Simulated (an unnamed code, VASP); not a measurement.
**Two plane-wave programs on Be3CdO4**

```
Be Cd O
1.0
     2.81356    1.62441    2.86344
    -2.81356    1.62441    2.86344
     0.00000   -3.24882    2.86344
Be Cd O
3 1 4
Direct
  0.42535 0.13166 0.42535
  0.42535 0.42535 0.13166
  0.13166 0.42535 0.42535
  0.79277 0.79277 0.79277
  0.16766 0.16766 0.16766
  0.91188 0.44995 0.91188
  0.91188 0.91188 0.44995
  0.44995 0.91188 0.91188
```

Alike in both runs: task relaxation of cell and atoms; functional PBE; k mesh 3 × 3 × 3; occupations gaussian, width 0.15 eV; no spin polarisation.

|  | VASP | unnamed code |
| --- | --- | --- |
| version | VASP 6.6.1 | unnamed code |
| potentials or method | VASP PAW PBE potentials, release 64 (Be, Cd, O), cutoff 600 eV | scalar-relativistic, plane waves, PAW |
| valence electrons in the cell | 42 | 50 |

```csv
,VASP,unnamed code,unnamed code less VASP
"gap on the k mesh at the Fermi level, each at its own relaxed structure (eV)",1.46,1.52,+0.059
relaxed volume (Å³/atom),11.46,11.44,-0.017
relaxed cell length with the largest relative difference (Å),4.676,4.671,-0.0054
```

VASP's potentials hold 42 valence electrons a cell and the unnamed code's 50, so a difference there can come from the potentials and not from the codes.

The k mesh is coarse, so the values compare programs but aren't converged. Noted on VASP's run: the volume moved by over 15 %.

Cost of the runs:

- unnamed code: 16 s of wall time on 1 thread of an Intel Xeon 6975P-C (Granite Rapids), started by `dft run input.yaml --threads 1 --pin off --max-ram 2560MiB --backend cpu --events-out ev --progress --plain --runs-dir out`.

Each run was timed once on a host shared with other jobs, which can slow it. The unnamed code's time covers its whole relaxation, of 14 steps. The unnamed code was a development build.
